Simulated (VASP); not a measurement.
Here is a VASP 6.6.1 calculation.

INCAR

```
PREC = Accurate
ENCUT = 520
EDIFF = 1E-6
ISMEAR = 0
SIGMA = 0.05
LREAL = False
LASPH = True
NELM = 80
ALGO = Normal
ISIF = 2
LWAVE = False
LCHARG = False
GGA = PS
NBANDS = 14
```

KPOINTS

```
regular mesh
0
Gamma
  8 8 8
```

File POSCAR:

```
RaB
1.0
    4.2826762974      0.0000000000      0.0000000000
   -2.1413381487      3.7089064697      0.0000000000
    0.0000000000      0.0000000000      3.6822037426
Ra B
1 1
Direct
    0.0000000000      0.0000000000      0.0000000000
    0.6666666667      0.3333333333      0.5000000000
```

Potentials or basis: VASP PAW PBE potentials, release 64 (Ra_sv, B).

The run is started by

```sh
$ cat potpaw_PBE.64/Ra_sv/POTCAR potpaw_PBE.64/B/POTCAR > POTCAR
$ mpirun -np 1 vasp_std > vasp.out
```

Question: Predict the pressure.

Answer: 0.0 GPa.

Question: Estimate the band gap on the k mesh.

Answer: Zero (an odd number of electrons rules out a gap without spin polarisation).

Stress tensor (GPa, compression positive):
```
-0.05  0.00  0.00
 0.00 -0.05  0.00
 0.00  0.00  0.06
```

Caveat: the PAW data sets were made with another functional, which shifts forces and pressure a little; spin-orbit coupling is left out, which moves the levels of the heavy elements; an odd number of electrons without spin polarisation forces a metal; a magnetic or distorted state may lie lower.

The PBEsol single point behind this (2 atoms in its input) needed 21 s of wall time on one MPI rank of Intel Xeon Platinum 8375C (Ice Lake). The host was shared with other jobs, which can slow a run.
